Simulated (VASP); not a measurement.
Set up this calculation in VASP 6.6.1, as the native input.

* Task: single point
* Functional: PBEsol
* Potentials or basis: VASP PAW PBE potentials, release 64 (Fe, Ni)
* Cutoff: 520 eV
* k mesh: 16 × 16 × 16
* Occupations: gaussian, width 0.1 eV
* Spin: no spin polarisation
* Dipole correction: no
* Further INCAR settings: ALGO = Fast; EDIFF = 1e-06; NBANDS = 27

The structure of FeNi3 lies in POSCAR:

```
FeNi3
1.0
   -1.8672052387      1.8672052387      3.7403640481
    1.8672052387     -1.8672052387      3.7403640481
    1.8672052387      1.8672052387     -3.7403640481
Fe Ni
1 3
Direct
    0.0000000000      0.0000000000      0.0000000000
    0.5000000000      0.5000000000      0.0000000000
    0.7500000000      0.2500000000      0.5000000000
    0.2500000000      0.7500000000      0.5000000000
```

One way to write it, as run:

INCAR

```
ALGO = Fast
EDIFF = 1E-6
ENCUT = 520
GGA = PS
ISIF = 2
ISMEAR = 0
LASPH = T
LCHARG = F
LREAL = F
LWAVE = F
NBANDS = 27
NELM = 100
PREC = Accurate
SIGMA = 0.1
```

KPOINTS

```
k-points
0
Gamma
  16 16 16
```

Potentials or basis: VASP PAW PBE potentials, release 64 (Fe, Ni).

Launch:

```bash
$ cat potpaw_PBE.64/Fe/POTCAR potpaw_PBE.64/Ni/POTCAR > POTCAR
$ mpirun -np 1 vasp_std > vasp.out
```

Results of the run:

The pressure is -34.2 GPa. The band gap on the k mesh is zero (bands 19 and 20 overlap by 0.50 eV).

Caveat: the cell stands under tension; the PAW data sets were made with another functional, which shifts forces and pressure a little; the run has no spin polarisation.

It took 5.6 min on 1 thread of Intel(R) Xeon(R) 6975P-C (Granite Rapids), on a shared host, peak memory 0.55 GiB.
